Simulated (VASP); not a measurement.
Input of a VASP 6.6.1 run:

File INCAR:

```
ALGO = Normal ; EDIFF = 1E-6
ENCUT = 520 ; GGA = PS
ISIF = 2 ; ISMEAR = 0
LASPH = True ; LCHARG = False
LREAL = False ; LWAVE = False
NBANDS = 23 ; NELM = 80
PREC = Accurate ; SIGMA = 0.05
```

The input KPOINTS:

```
k-points
0
Gamma
  10 10 6
```

The input POSCAR:

```
PPt
1.0
    3.5855600992      0.0000000000      0.0000000000
   -1.7927800496      3.1051861327      0.0000000000
    0.0000000000      0.0000000000      6.6172196563
Pt P
2 2
Direct
    0.6666666667      0.3333333333      0.0197241469
    0.3333333333      0.6666666667      0.4894999726
    0.6666666667      0.3333333333      0.6357000274
    0.3333333333      0.6666666667      0.1357000274
```

Potentials or basis: VASP PAW PBE potentials, release 64 (Pt, P).

Command:

```sh
$ cat potpaw_PBE.64/Pt/POTCAR potpaw_PBE.64/P/POTCAR > POTCAR
$ mpirun -np 1 vasp_std > vasp.out
```

Task: Estimate the band gap on the k mesh.

Result: Zero (bands 15 and 16 overlap by 3.89 eV).

Task: Predict the largest force.

Result: 2.212 eV/Å.

Task: What does it give for the pressure?

Result: 3.5 GPa.

Forces in eV/Å, atoms in the order of the input:
```
Pt   0.000  0.000 -2.212
Pt   0.000  0.000  0.182
P    0.000  0.000  0.725
P    0.000  0.000  1.306
```

Caveat: the cell differs from its parent crystal (atom 1 (Pt) moved 0.2 Å along z); the stress differs along the axes, from -1 to 6 GPa; the PAW data sets were made with another functional, which shifts forces and pressure a little; spin-orbit coupling is left out, which moves the levels of the heavy elements.

The PBEsol single point behind this (4 atoms in its input) took 3.4 min of wall time on one MPI rank of Intel Xeon 8259CL. The host was shared with other jobs, which can slow a run.
